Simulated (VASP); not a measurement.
# Sr3Bi (P-6m2) in VASP: single point with PBE

Aim: the single point of Sr3Bi with PBE.

Everything below comes from runs of VASP 6.6.1. Logs are shortened: lines on timing, memory, paths and dates and some standing lists are left out, and cuts for length are marked.

## Step 1: The cell of the first run

The structure is hexagonal, space group P-6m2 (No. 187). The conventional cell has a = 4.767 Å, b = 4.767 Å, c = 10.884 Å, α = 90.00°, β = 90.00°, γ = 120.00°. Within 5.9 Å of Sr (site symmetry -6m2) lie 12 Sr at 4.50 to 4.77 Å and 2 Bi at 5.44 Å. Within 4.5 Å of Sr (site symmetry 3m) lie 3 Bi at 3.34 Å and 4 Sr at 3.77 to 4.50 Å. Bi (site symmetry -6m2) has 6 Sr at 3.34 Å within 4.4 Å.

## Step 2: Single point, PBE

File INCAR:

```
SYSTEM = Sr3Bi
PREC = Accurate
ENCUT = 500
EDIFF = 1E-6
ISMEAR = 0
SIGMA = 0.1
LREAL = .FALSE.
LASPH = .TRUE.
NELM = 120
ALGO = Normal
ISIF = 2
LWAVE = .FALSE.
LCHARG = .FALSE.
GGA = PE
NBANDS = 30
GGA_COMPAT = .FALSE.
```

File KPOINTS:

```
regular mesh
0
G
  12 12 4
  0 0 0
```

File POSCAR:

```
Sr3Bi
1.0
    4.7670063644      0.0000000000      0.0000000000
   -2.3835031822      4.1283486116      0.0000000000
    0.0000000000      0.0000000000     10.8843207870
Sr Bi
3 1
Direct
    0.6666666667      0.3333333333      0.5000000000
    0.3333333333      0.6666666667      0.1733433861
    0.3333333333      0.6666666667      0.8266566139
    0.6666666667      0.3333333333      0.0000000000
```

Potentials or basis: VASP PAW PBE potentials, release 64 (Sr_sv, Bi_d).

Launch:

```sh
$ cat potpaw_PBE.64/Sr_sv/POTCAR potpaw_PBE.64/Bi_d/POTCAR > POTCAR
$ mpirun -np 1 vasp_std > vasp.out
```

OUTCAR:

```text
SYSTEM = Sr3Bi
   PREC = Accurate
   ENCUT = 500
   EDIFF = 1E-6
   ISMEAR = 0
   LREAL = .FALSE.
   LASPH = .TRUE.
   NELM = 120
   ISIF = 2
   GGA = PE

 ion  position               nearest neighbor table
   1  0.667  0.333  0.500-   2 4.50   3 4.50   2 4.50   3 4.50   2 4.50   3 4.50
   2  0.333  0.667  0.173-   4 3.34   4 3.34   4 3.34   3 3.77   1 4.50   1 4.50   1 4.50
   3  0.333  0.667  0.827-   4 3.34   4 3.34   4 3.34   2 3.77   1 4.50   1 4.50   1 4.50
   4  0.667  0.333  0.000-   2 3.34   3 3.34   2 3.34   3 3.34   2 3.34   3 3.34

  LATTYP: Found a hexagonal cell.
 ALAT       =     4.7670063644
 C/A-ratio  =     2.2832612241

  Lattice vectors:

 A1 = (   4.7670063644,   0.0000000000,   0.0000000000)
 A2 = (  -2.3835031822,   4.1283486116,   0.0000000000)
 A3 = (   0.0000000000,   0.0000000000,  10.8843207870)

Analysis of symmetry for initial positions (statically):
=====================================================================
 Subroutine PRICEL returns:
 Original cell was already a primitive cell.

 Routine SETGRP: Setting up the symmetry group for a
 hexagonal supercell.

 Subroutine GETGRP returns: Found 12 space group operations
 (whereof 12 operations were pure point group operations)
 out of a pool of 24 trial point group operations.

The static configuration has the point symmetry D_3h.

Analysis of symmetry for dynamics (positions and initial velocities):
=====================================================================
 Subroutine PRICEL returns:
 Original cell was already a primitive cell.

 Routine SETGRP: Setting up the symmetry group for a
 hexagonal supercell.

 Subroutine GETGRP returns: Found 12 space group operations
 (whereof 12 operations were pure point group operations)
 out of a pool of 24 trial point group operations.

The dynamic configuration has the point symmetry D_3h.

 Subroutine INISYM returns: Found 12 space group operations
 (whereof 12 operations are pure point group operations),
 and found     1 'primitive' translations

----------------------------------------------------------------------------------------

                                     Primitive cell

  volume of cell :     214.2020

  direct lattice vectors                    reciprocal lattice vectors
     4.767006364  0.000000000  0.000000000     0.209775260  0.121113803  0.000000000
    -2.383503182  4.128348612  0.000000000     0.000000000  0.242227606  0.000000000
     0.000000000  0.000000000 10.884320787     0.000000000  0.000000000  0.091875278

  length of vectors
     4.767006364  4.767006364 10.884320787     0.242227606  0.242227606  0.091875278

  position of ions in fractional coordinates (direct lattice)
     0.666666667  0.333333333  0.500000000
     0.333333333  0.666666667  0.173343386
     0.333333333  0.666666667  0.826656614
     0.666666667  0.333333333  0.000000000

  ion indices of the primitive-cell ions
   primitive index   ion index
                 1           1
                 2           2
                 3           3
                 4           4

----------------------------------------------------------------------------------------

 KPOINTS: regular mesh

Automatic generation of k-mesh.
 Grid dimensions read from file:
 generate k-points for:   12   12    4

 Generating k-lattice:

  Cartesian coordinates                     Fractional coordinates (reciprocal lattice)
     0.017481272  0.010092817  0.000000000     0.083333333  0.000000000  0.000000000
     0.000000000  0.020185634  0.000000000     0.000000000  0.083333333  0.000000000
     0.000000000  0.000000000  0.022968820     0.000000000  0.000000000  0.250000000

  Length of vectors
     0.020185634  0.020185634  0.022968820

  Shift w.r.t. Gamma in fractional coordinates (k-lattice)
     0.000000000  0.000000000  0.000000000

 Subroutine IBZKPT returns following result:
 ===========================================

 Found     57 irreducible k-points:

 Following reciprocal coordinates:
            Coordinates               Weight
  0.000000  0.000000  0.000000      1.000000
  0.083333  0.000000  0.000000      6.000000
  0.166667 -0.000000  0.000000      6.000000
  0.250000  0.000000  0.000000      6.000000
  0.333333  0.000000  0.000000      6.000000
  0.416667 -0.000000  0.000000      6.000000
[... 16 lines left out ...]
  0.250000  0.000000  0.250000     12.000000
  0.333333  0.000000  0.250000     12.000000
 [... further k-points ...]
   k-points           NKPTS =     57   k-points in BZ     NKDIM =     57   number of bands    NBANDS=     30
   number of dos      NEDOS =    301   number of ions     NIONS =      4
   total plane-waves  NPLWV = 103680
   dimension x,y,z NGX =    36 NGY =   36 NGZ =   80
   dimension x,y,z NGXF=    72 NGYF=   72 NGZF=  160
   ions per type =               3   1
   NGX,Y,Z   is equivalent  to a cutoff of  12.55, 12.55, 12.22 a.u.
   NGXF,Y,Z  is equivalent  to a cutoff of  25.11, 25.11, 24.44 a.u.
 SYSTEM =  Sr3Bi
   PREC   = accura    normal or accurate (medium, high low for compatibility)
   ISTART =      0    job   : 0-new  1-cont  2-samecut
   ICHARG =      2    charge: 1-file 2-atom 10-const
   ISPIN  =      1    spin polarized calculation?
   LNONCOLLINEAR =      F non collinear calculations
   LSORBIT =      F    spin-orbit coupling
   LASPH  =      T    aspherical Exc in radial PAW
   ENCUT  =  500.0 eV  36.75 Ry    6.06 a.u.   8.69  8.69 19.84*2*pi/ulx,y,z
   NELM   =    120;   NELMIN=  2; NELMDL= -5     # of ELM steps
   EDIFF  = 0.1E-05   stopping-criterion for ELM
   LREAL  =      F    real-space projection
[... 7 lines left out ...]
   TEBEG  =    0.0;   TEEND  =   0.0 temperature during run
   PSTRESS=    0.0 pullay stress
   NELECT =      45.0000    total number of electrons
   NUPDOWN=      -1.0000    fix difference up-down
   EMIN   =  10.00;   EMAX   =-10.00  energy-range for DOS
   EFERMI =   0.00;   METHOD = LEGACY
   ISMEAR =     0;   SIGMA  =   0.10  broadening in eV -4-tet -1-fermi 0-gaus
   EFERMI_NEDOS =   21; number of points for ismear=-14 and -15
   IALGO  =     38    algorithm
   IMIX   =      4    mixing-type and parameters
     AMIX     =   0.40;   BMIX     =  1.00
     AMIX_MAG =   1.60;   BMIX_MAG =  1.00
  volume/ion in A,a.u.               =      53.55       361.38
  Fermi-wavevector in a.u.,A,eV,Ry     =   0.973205  1.839092 12.886470  0.947129
  Thomas-Fermi vector in A             =   2.103566
   LORBIT       =      0    0 simple, 1 ext, 2 COOP (PROOUT), +10 PAW based schemes
   GGA     = PE    functional components
   LHFCALC =     F    Hartree Fock is set to
   AEXX    =    0.0000 exact exchange contribution
   IVDW    =     0    specifies the selected vdW correction
   LEPSILON=     F    determine dielectric tensor
   LRPA    =     F    only Hartree local field effects (RPA)
 non-spin polarized calculation
 Gauss-broadening in eV      SIGMA  =   0.10
  energy-cutoff  :      500.00
  volume of cell :      214.20
 maximum number of plane-waves:      5461
 NGX is ok and might be reduce to    36

 number of electron      44.9999993 magnetization

 Free energy of the ion-electron system (eV)
  ---------------------------------------------------
  ext. energy  EPLUGINS =         0.00000000
  ---------------------------------------------------
  free energy    TOTEN  =       -10.14788737 eV

  energy without entropy =      -10.11976123  energy(sigma->0) =      -10.13382430

 E-fermi :   1.8574     XC(G=0):  -7.3647

 val. band max:        1.8554302985   @ k =   0.1667   0.1667   0.2500
 cond. band min:       1.8625127752   @ k =   0.5000   0.0000   0.0000
 fundamental gap:      0.0070824767
 Fermi energy:         1.8573725758

 k-point     1 :       0.0000    0.0000    0.0000
  band No.  band energies     occupation
      1     -35.3380      2.00000
      2     -34.2414      2.00000
      3     -34.2297      2.00000
      4     -19.6422      2.00000
      5     -19.6422      2.00000
      6     -19.6326      2.00000
[... 22 lines left out ...]
     29       4.2094      0.00000
     30       4.5399      0.00000

 k-point     2 :       0.0833    0.0000    0.0000
  band No.  band energies     occupation
      1     -35.3379      2.00000
      2     -34.2413      2.00000
      3     -34.2295      2.00000
      4     -19.6424      2.00000
      5     -19.6422      2.00000
      6     -19.6323      2.00000
[... 22 lines left out ...]
     29       4.2131      0.00000
     30       4.4263      0.00000

 k-point     3 :       0.1667   -0.0000    0.0000
  band No.  band energies     occupation
      1     -35.3376      2.00000
      2     -34.2409      2.00000
      3     -34.2292      2.00000
      4     -19.6429      2.00000
      5     -19.6424      2.00000
      6     -19.6317      2.00000
[... 22 lines left out ...]
     29       4.1974      0.00000
     30       4.5241      0.00000

 k-point     4 :       0.2500    0.0000    0.0000
  band No.  band energies     occupation
      1     -35.3371      2.00000
      2     -34.2404      2.00000
      3     -34.2287      2.00000
      4     -19.6436      2.00000
      5     -19.6426      2.00000
      6     -19.6307      2.00000
[... 22 lines left out ...]
     29       4.1834      0.00000
     30       4.2827      0.00000

 k-point     5 :       0.3333    0.0000    0.0000
  band No.  band energies     occupation
      1     -35.3367      2.00000
      2     -34.2398      2.00000
      3     -34.2283      2.00000
      4     -19.6443      2.00000
      5     -19.6428      2.00000
      6     -19.6298      2.00000
[... 22 lines left out ...]
     29       4.0498      0.00000
     30       4.5839      0.00000
[... 526 lines left out ...]
     29       4.1979      0.00000
     30       4.3622      0.00000

 k-point    22 :       0.1667   -0.0000    0.2500
  band No.  band energies     occupation
      1     -35.3376      2.00000
      2     -34.2409      2.00000
      3     -34.2292      2.00000
      4     -19.6429      2.00000
      5     -19.6424      2.00000
      6     -19.6317      2.00000
[... 22 lines left out ...]
     29       4.1388      0.00000
     30       4.1595      0.00000

 k-point    23 :       0.2500    0.0000    0.2500
  band No.  band energies     occupation
      1     -35.3371      2.00000
      2     -34.2404      2.00000
      3     -34.2287      2.00000
      4     -19.6436      2.00000
      5     -19.6426      2.00000
      6     -19.6307      2.00000
[... 22 lines left out ...]
     29       4.0700      0.00000
     30       4.3107      0.00000

 k-point    24 :       0.3333    0.0000    0.2500
  band No.  band energies     occupation
      1     -35.3367      2.00000
      2     -34.2398      2.00000
      3     -34.2283      2.00000
      4     -19.6443      2.00000
      5     -19.6428      2.00000
      6     -19.6298      2.00000
[... 22 lines left out ...]
     29       4.0232      0.00000
     30       4.6038      0.00000

 [... further k-points ...]
[... 5 lines left out ...]
  --------------------------------------------------------------------------------------
  -------------------------------------------------------------------------------------
  Total       -0.0067849     -0.0067849      0.0620234      0.0000000      0.0000000      0.0000000
  in kB       -0.0507493     -0.0507493      0.4639198      0.0000000      0.0000000      0.0000000
  external PRESSURE =       0.1208071 kB  Pullay stress =       0.0000000 kB

 VOLUME and BASIS-vectors are now :
 -----------------------------------------------------------------------------
  energy-cutoff  :      500.00
  volume of cell :      214.20
      direct lattice vectors                 reciprocal lattice vectors
     4.767006364  0.000000000  0.000000000     0.209775260  0.121113803  0.000000000
    -2.383503182  4.128348612  0.000000000     0.000000000  0.242227606  0.000000000
     0.000000000  0.000000000 10.884320787     0.000000000  0.000000000  0.091875278

 POSITION                                       TOTAL-FORCE (eV/Angst)
 -----------------------------------------------------------------------------------
      2.38350      1.37612      5.44216         0.000000      0.000000     -0.000000
     -0.00000      2.75223      1.88673        -0.000000      0.000000      0.014315
     -0.00000      2.75223      8.99760        -0.000000      0.000000     -0.014315
      2.38350      1.37612      0.00000         0.000000     -0.000000     -0.000000
 -----------------------------------------------------------------------------------
    total drift:                               -0.000000      0.000000      0.000000

  FREE ENERGIE OF THE ION-ELECTRON SYSTEM (eV)
  ---------------------------------------------------
  free  energy   TOTEN  =       -10.1478873687 eV

  energy  without entropy=      -10.1197612329  energy(sigma->0) =      -10.13382430
```

Wall time 6.3 min (1 thread of Intel Xeon 8481C, shared host); peak memory 0.51 GiB.

Results:

- Free energy: -10.1479 eV
- Pressure: 0.0 GPa
- Largest force: 0.014 eV/Å
- Band gap on the k mesh: zero (an odd number of electrons rules out a gap without spin polarisation)

Forces in eV/Å, atoms in the order of the input:
```
Sr   0.000  0.000  0.000
Sr   0.000  0.000  0.014
Sr   0.000  0.000 -0.014
Bi   0.000  0.000  0.000
```

Caveat: spin-orbit coupling is left out, which moves the levels of the heavy elements.
